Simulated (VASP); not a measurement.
# ScZnC4N4 (P-43m) in VASP: single point with PBE

Aim: the single point of ScZnC4N4 with PBE.

Everything below comes from runs of VASP 6.6.1. Logs are shortened: lines on timing, memory, paths and dates and some standing lists are left out, and cuts for length are marked.

### 1 The cell of the first run

The structure is cubic, space group P-43m (No. 215). The conventional cell has a = 6.221 Å, b = 6.221 Å, c = 6.221 Å, α = 90.00°, β = 90.00°, γ = 90.00°. Within 3.0 Å of Sc (site symmetry -43m) lie 4 C at 2.26 Å. Zn (site symmetry -43m) has 4 N at 1.96 Å within 2.6 Å. Within 1.6 Å of C (site symmetry 3m) lie 1 N at 1.17 Å. N (site symmetry 3m) has 1 C at 1.17 Å within 1.6 Å.

### 2 Single point, PBE, collinear spin, ferromagnetic start

INCAR

```
  PREC = Accurate
  ENCUT = 520
  EDIFF = 1E-7
  ISMEAR = 0
  SIGMA = 0.1
  LREAL = F
  LASPH = T
  NELM = 150
  ALGO = Normal
  ISIF = 2
  LWAVE = F
  LCHARG = F
  ISPIN = 2
  MAGMOM = 0 0 1 1 1 1 1 1 1 1
  LORBIT = 11
  LMAXMIX = 4
  GGA = PE
  NBANDS = 44
```

KPOINTS

```
Automatic mesh
0
Gamma
  4 4 4
```

POSCAR

```
ScZnC4N4
1.0
    6.2209161045      0.0000000000      0.0000000000
    0.0000000000      6.2209161045      0.0000000000
    0.0000000000      0.0000000000      6.2209161045
Sc Zn C N
1 1 4 4
Direct
    0.0000000000      0.0000000000      0.0000000000
    0.5000000000      0.5000000000      0.5000000000
    0.2097585842      0.2097585842      0.2097585842
    0.2097585842      0.7902414158      0.7902414158
    0.7902414158      0.2097585842      0.7902414158
    0.7902414158      0.7902414158      0.2097585842
    0.3183137319      0.3183137319      0.3183137319
    0.3183137319      0.6816862681      0.6816862681
    0.6816862681      0.3183137319      0.6816862681
    0.6816862681      0.6816862681      0.3183137319
```

Potentials or basis: VASP PAW PBE potentials, release 64 (Sc_sv, Zn, C, N).

Started as:

```sh
> cat potpaw_PBE.64/Sc_sv/POTCAR potpaw_PBE.64/Zn/POTCAR potpaw_PBE.64/C/POTCAR potpaw_PBE.64/N/POTCAR > POTCAR
> mpirun -np 1 vasp_std > vasp.out
```

OUTCAR:

```text
PREC = Accurate
   ENCUT = 520
   EDIFF = 1E-7
   ISMEAR = 0
   LREAL = F
   LASPH = T
   NELM = 150
   ISIF = 2
   ISPIN = 2
   LORBIT = 11
   GGA = PE

 ion  position               nearest neighbor table
   1  0.000  0.000  0.000-   3 2.26   4 2.26   5 2.26   6 2.26
   2  0.500  0.500  0.500-   7 1.96   8 1.96   9 1.96  10 1.96
   3  0.210  0.210  0.210-   7 1.17   1 2.26
   4  0.210  0.790  0.790-   8 1.17   1 2.26
   5  0.790  0.210  0.790-   9 1.17   1 2.26
   6  0.790  0.790  0.210-  10 1.17   1 2.26
   7  0.318  0.318  0.318-   3 1.17   2 1.96
   8  0.318  0.682  0.682-   4 1.17   2 1.96
   9  0.682  0.318  0.682-   5 1.17   2 1.96
  10  0.682  0.682  0.318-   6 1.17   2 1.96

  LATTYP: Found a simple cubic cell.
 ALAT       =     6.2209161045

  Lattice vectors:

 A1 = (   6.2209161045,   0.0000000000,   0.0000000000)
 A2 = (   0.0000000000,   6.2209161045,   0.0000000000)
 A3 = (   0.0000000000,   0.0000000000,   6.2209161045)

Analysis of symmetry for initial positions (statically):
=====================================================================
 Subroutine PRICEL returns:
 Original cell was already a primitive cell.

 Routine SETGRP: Setting up the symmetry group for a
 simple cubic supercell.

 Subroutine GETGRP returns: Found 24 space group operations
 (whereof 24 operations were pure point group operations)
 out of a pool of 48 trial point group operations.

The static configuration has the point symmetry T_d .

Analysis of symmetry for dynamics (positions and initial velocities):
=====================================================================
 Subroutine PRICEL returns:
 Original cell was already a primitive cell.

 Routine SETGRP: Setting up the symmetry group for a
 simple cubic supercell.

 Subroutine GETGRP returns: Found 24 space group operations
 (whereof 24 operations were pure point group operations)
 out of a pool of 48 trial point group operations.

The dynamic configuration has the point symmetry T_d .

Analysis of structural, dynamic, and magnetic symmetry:
=====================================================================
 Subroutine PRICEL returns:
 Original cell was already a primitive cell.

 Routine SETGRP: Setting up the symmetry group for a
 simple cubic supercell.

 Subroutine GETGRP returns: Found 24 space group operations
 (whereof 24 operations were pure point group operations)
 out of a pool of 48 trial point group operations.

The overall configuration has the point symmetry T_d .

 Subroutine INISYM returns: Found 24 space group operations
 (whereof 24 operations are pure point group operations),
 and found     1 'primitive' translations

----------------------------------------------------------------------------------------

                                     Primitive cell

  volume of cell :     240.7482

  direct lattice vectors                    reciprocal lattice vectors
     6.220916104  0.000000000  0.000000000     0.160748029  0.000000000  0.000000000
     0.000000000  6.220916104  0.000000000     0.000000000  0.160748029  0.000000000
     0.000000000  0.000000000  6.220916104     0.000000000  0.000000000  0.160748029

  length of vectors
     6.220916104  6.220916104  6.220916104     0.160748029  0.160748029  0.160748029

  position of ions in fractional coordinates (direct lattice)
     0.000000000  0.000000000  0.000000000
     0.500000000  0.500000000  0.500000000
     0.209758584  0.209758584  0.209758584
     0.209758584  0.790241416  0.790241416
     0.790241416  0.209758584  0.790241416
     0.790241416  0.790241416  0.209758584
     0.318313732  0.318313732  0.318313732
     0.318313732  0.681686268  0.681686268
     0.681686268  0.318313732  0.681686268
     0.681686268  0.681686268  0.318313732

  ion indices of the primitive-cell ions
   primitive index   ion index
[... 52 lines left out ...]
   dimension x,y,z NGX =    48 NGY =   48 NGZ =   48
   dimension x,y,z NGXF=    96 NGYF=   96 NGZF=   96
   ions per type =               1   1   4   4
   NGX,Y,Z   is equivalent  to a cutoff of  12.83, 12.83, 12.83 a.u.
   NGXF,Y,Z  is equivalent  to a cutoff of  25.65, 25.65, 25.65 a.u.
 SYSTEM =  unknown system
   PREC   = accura    normal or accurate (medium, high low for compatibility)
   ISTART =      0    job   : 0-new  1-cont  2-samecut
   ICHARG =      2    charge: 1-file 2-atom 10-const
   ISPIN  =      2    spin polarized calculation?
   LNONCOLLINEAR =      F non collinear calculations
   LSORBIT =      F    spin-orbit coupling
   LASPH  =      T    aspherical Exc in radial PAW
   ENCUT  =  520.0 eV  38.22 Ry    6.18 a.u.  11.57 11.57 11.57*2*pi/ulx,y,z
   NELM   =    150;   NELMIN=  2; NELMDL= -5     # of ELM steps
   EDIFF  = 0.1E-06   stopping-criterion for ELM
   LREAL  =      F    real-space projection
   EDIFFG = 0.1E-05   stopping-criterion for IOM
   NSW    =      0    number of steps for IOM
   IBRION =     -1    ionic relax: 0-MD 1-quasi-New 2-CG
   NFREE  =      0    steps in history (QN), initial steepest desc. (CG)
   ISIF   =      2    stress and relaxation
   ISYM   =      2    0-nonsym 1-usesym 2-fastsym
   POTIM  = 0.5000    time-step for ionic-motion
   TEBEG  =    0.0;   TEEND  =   0.0 temperature during run
   PSTRESS=    0.0 pullay stress
   NELECT =      59.0000    total number of electrons
   NUPDOWN=      -1.0000    fix difference up-down
   EMIN   =  10.00;   EMAX   =-10.00  energy-range for DOS
   EFERMI =   0.00;   METHOD = LEGACY
   ISMEAR =     0;   SIGMA  =   0.10  broadening in eV -4-tet -1-fermi 0-gaus
   EFERMI_NEDOS =   21; number of points for ismear=-14 and -15
   IALGO  =     38    algorithm
   IMIX   =      4    mixing-type and parameters
     AMIX     =   0.40;   BMIX     =  1.00
     AMIX_MAG =   1.60;   BMIX_MAG =  1.00
  volume/ion in A,a.u.               =      24.07       162.46
  Fermi-wavevector in a.u.,A,eV,Ry     =   1.024482  1.935991 14.280187  1.049564
  Thomas-Fermi vector in A             =   2.158272
   LORBIT       =     11    0 simple, 1 ext, 2 COOP (PROOUT), +10 PAW based schemes
   GGA     = PE    functional components
   LHFCALC =     F    Hartree Fock is set to
   AEXX    =    0.0000 exact exchange contribution
   IVDW    =     0    specifies the selected vdW correction
   LEPSILON=     F    determine dielectric tensor
   LRPA    =     F    only Hartree local field effects (RPA)
 spin polarized calculation
 Gauss-broadening in eV      SIGMA  =   0.10
  energy-cutoff  :      520.00
  volume of cell :      240.75
 maximum number of plane-waves:      6500
 NGX is ok and might be reduce to    48

 number of electron      58.9999958 magnetization       1.0000000

 Free energy of the ion-electron system (eV)
  ---------------------------------------------------
  ext. energy  EPLUGINS =         0.00000000
  ---------------------------------------------------
  free energy    TOTEN  =       -75.90907487 eV

  energy without entropy =      -75.85997255  energy(sigma->0) =      -75.88452371

 E-fermi :   0.2842     XC(G=0):  -6.5675

 val. band max:        0.2814430730   @ k =   0.2500   0.2500   0.2500
 cond. band min:       0.2909913994   @ k =   0.2500   0.2500   0.0000
 fundamental gap:      0.0095483263
 Fermi energy:         0.2841661366

 spin component 1

 k-point     1 :       0.0000    0.0000    0.0000
  band No.  band energies     occupation
      1     -50.2356      1.00000
      2     -28.9136      1.00000
      3     -28.9136      1.00000
      4     -28.9136      1.00000
      5     -19.2552      1.00000
      6     -19.1401      1.00000
[... 429 lines left out ...]
     40       3.8524      0.00000
     41       4.1059      0.00000
 Fermi energy:         0.2841661366

 spin component 2

 k-point     1 :       0.0000    0.0000    0.0000
  band No.  band energies     occupation
      1     -49.7713      1.00000
      2     -28.4372      1.00000
      3     -28.4372      1.00000
      4     -28.4372      1.00000
      5     -19.2202      1.00000
      6     -19.1059      1.00000
[... 429 lines left out ...]
     40       3.9906      0.00000
     41       4.4720      0.00000
 [bands above 41 left out]

------------------------ aborting loop because EDIFF is reached ----------------------------------------

  FORCE on cell =-STRESS in cart. coord.  units (eV):
  Direction    XX          YY          ZZ          XY          YZ          ZX
  --------------------------------------------------------------------------------------
  -------------------------------------------------------------------------------------
  Total        1.2929236      1.2929236      1.2929236      0.0000000      0.0000000      0.0000000
  in kB        8.6043963      8.6043963      8.6043963      0.0000000      0.0000000      0.0000000
  external PRESSURE =       8.6043963 kB  Pullay stress =       0.0000000 kB

 VOLUME and BASIS-vectors are now :
 -----------------------------------------------------------------------------
  energy-cutoff  :      520.00
  volume of cell :      240.75
      direct lattice vectors                 reciprocal lattice vectors
     6.220916104  0.000000000  0.000000000     0.160748029  0.000000000  0.000000000
     0.000000000  6.220916104  0.000000000     0.000000000  0.160748029  0.000000000
     0.000000000  0.000000000  6.220916104     0.000000000  0.000000000  0.160748029

 POSITION                                       TOTAL-FORCE (eV/Angst)
 -----------------------------------------------------------------------------------
      0.00000      0.00000      0.00000         0.000000      0.000000      0.000000
      3.11046      3.11046      3.11046         0.000000      0.000000      0.000000
      1.30489      1.30489      1.30489        -0.129334     -0.129334     -0.129334
      1.30489      4.91603      4.91603        -0.129334      0.129334      0.129334
      4.91603      1.30489      4.91603         0.129334     -0.129334      0.129334
      4.91603      4.91603      1.30489         0.129334      0.129334     -0.129334
      1.98020      1.98020      1.98020         0.157646      0.157646      0.157646
      1.98020      4.24071      4.24071         0.157646     -0.157646     -0.157646
      4.24071      1.98020      4.24071        -0.157646      0.157646     -0.157646
      4.24071      4.24071      1.98020        -0.157646     -0.157646      0.157646
 -----------------------------------------------------------------------------------
    total drift:                               -0.000000     -0.000000      0.000000

  FREE ENERGIE OF THE ION-ELECTRON SYSTEM (eV)
  ---------------------------------------------------
  free  energy   TOTEN  =       -75.9090748728 eV

  energy  without entropy=      -75.8599725464  energy(sigma->0) =      -75.88452371

 total charge

# of ion       s       p       d       tot
------------------------------------------
    1        2.200   6.144   1.093   9.438
    2        0.452   0.566   9.864  10.882
    3        0.969   1.618   0.000   2.587
    4        0.969   1.618   0.000   2.587
    5        0.969   1.618   0.000   2.587
    6        0.969   1.618   0.000   2.587
    7        1.299   2.598   0.000   3.898
    8        1.299   2.598   0.000   3.898
    9        1.299   2.598   0.000   3.898
   10        1.299   2.598   0.000   3.898
--------------------------------------------------
tot         11.728  23.573  10.957  46.258

 magnetization (x)

# of ion       s       p       d       tot
------------------------------------------
    1        0.006   0.005   0.526   0.536
    2       -0.001   0.000   0.006   0.005
    3       -0.002   0.003   0.000   0.001
    4       -0.002   0.003   0.000   0.001
    5       -0.002   0.003   0.000   0.001
    6       -0.002   0.003   0.000   0.001
    7        0.001   0.030   0.000   0.031
    8        0.001   0.030   0.000   0.031
    9        0.001   0.030   0.000   0.031
   10        0.001   0.030   0.000   0.031
--------------------------------------------------
tot         -0.001   0.140   0.532   0.670
```

Run time: 6.1 min. Hardware: 1 thread of Intel Xeon 8481C, shared host; peak memory 0.49 GiB.

Results:

```yaml
Free_energy: -75.9091 eV
Pressure: 0.9 GPa
Largest_force: 0.273 eV/Å
Band_gap_on_the_k_mesh: zero (filled and empty bands overlap)
Net_moment: 1.00 μB per cell
Site_moments: Sc +0.54; Zn +0.01; C +0.00; N +0.03 μB
Valence_electrons_inside_the_program's_atomic_spheres: Sc 9.44; Zn 10.88; C 2.59; N 3.90
```

Forces on the atoms (eV/Å):
```
Sc   0.000  0.000  0.000
Zn   0.000  0.000  0.000
C   -0.129 -0.129 -0.129
C   -0.129  0.129  0.129
C    0.129 -0.129  0.129
C    0.129  0.129 -0.129
N    0.158  0.158  0.158
N    0.158 -0.158 -0.158
N   -0.158  0.158 -0.158
N   -0.158 -0.158  0.158
```
